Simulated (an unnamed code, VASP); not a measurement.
One calculation of Ge, two programs

File POSCAR:

```
Ge
1.0
    0.0000000000      2.8376381883      2.8376381883
    2.8376381883      0.0000000000      2.8376381883
    2.8376381883      2.8376381883      0.0000000000
Ge
2
Direct
   -0.1250000000     -0.1250000000     -0.1250000000
    0.1250000000      0.1250000000      0.1250000000
```

File INCAR.step1:

```
SYSTEM = Ge
ALGO = Normal
EDIFF = 1E-4
ENCUT = 520
GGA = PE
ISMEAR = -1
LASPH = .TRUE.
LCHARG = .FALSE.
LREAL = .FALSE.
LWAVE = .TRUE.
NBANDS = 21
NELM = 60
PREC = Accurate
SIGMA = 0.08
```

File INCAR.step2:

```
SYSTEM = Ge
ALGO = Normal
EDIFF = 1E-7
ENCUT = 520
ISIF = 2
ISMEAR = -1
ISTART = 1
LASPH = .TRUE.
LCHARG = .FALSE.
LMIXTAU = .TRUE.
LREAL = .FALSE.
LWAVE = .FALSE.
METAGGA = R2SCAN
NBANDS = 21
NELM = 60
PREC = Accurate
SIGMA = 0.08
```

Contents of KPOINTS:

```
k-points
0
G
  12 12 12
  0 0 0
```

Input for the unnamed code:

```yaml
crystal:
  lattice:
    - [0.0, 2.8376381883, 2.8376381883]
    - [2.8376381883, 0.0, 2.8376381883]
    - [2.8376381883, 2.8376381883, 0.0]
  atoms:
    - { symbol: Ge, position: [-0.125, -0.125, -0.125] }
    - { symbol: Ge, position: [0.125, 0.125, 0.125] }
kpoints:
  mp_grid: { grid: [12, 12, 12] }
  band_path:
    path:
      - [0.0, 0.0, 0.0]
      - [0.5, 0.0, 0.5]
      - [0.625, 0.25, 0.625]
      - [0.375, 0.375, 0.75]
      - [0.0, 0.0, 0.0]
      - [0.5, 0.5, 0.5]
      - [0.5, 0.25, 0.75]
      - [0.5, 0.0, 0.5]
    npoints: 8
scf:
  occupations: { method: fermi_dirac, width: 0.08 }
hamiltonian:
  xc: r2scan
  pseudopotentials: { kind: paw }
output:
  forces: true
  stress: true
  eigenvalues: true
  populations: true
  dos: { projected: true, de: 0.2, e_range: [-14, 8] }
```

Change from the starting cell: volume scaled by 1, PAW files.

Alike in both runs: task single point; functional r2SCAN; k mesh 12 × 12 × 12; occupations fermi-dirac, width 0.08 eV; no spin polarisation.

|  | VASP | unnamed code |
| --- | --- | --- |
| version | VASP 6.6.1 | unnamed code |
| potentials or method | VASP PAW PBE potentials, release 64 (Ge_d) | PAW with the unnamed code's default frozen-core files, scalar-relativistic |
| plane-wave cutoff (eV) | 520 | 500 |
| valence electrons in the cell | 28 | 28 |

|  | VASP | unnamed code | unnamed code less VASP |
| --- | --- | --- | --- |
| pressure (GPa) | 0.0 | 0.0 | -0.04 |

VASP's potentials were made for PBE, not for r2SCAN. With one functional, cell and mesh, what is left measures potentials, basis and numerics.

Cost of the runs:

|  | unnamed code | VASP |
| --- | --- | --- |
| wall time | 5.9 s | not given |
| run on | 1 thread | 1 core |
| processor | Intel Xeon Platinum 8375C (Ice Lake) | Intel Xeon Platinum 8488C (Sapphire Rapids) |
| launch command | `dft run input.yaml --threads 1 --pin off --max-ram 2048MiB --backend cpu --events-out ev --progress --plain --runs-dir out` | `mpirun -np 1 vasp_std > vasp.out` |

Each time is that of a single run on a host shared with other jobs, which can slow it. A time includes anything else that the run computed. The unnamed code was a development build.
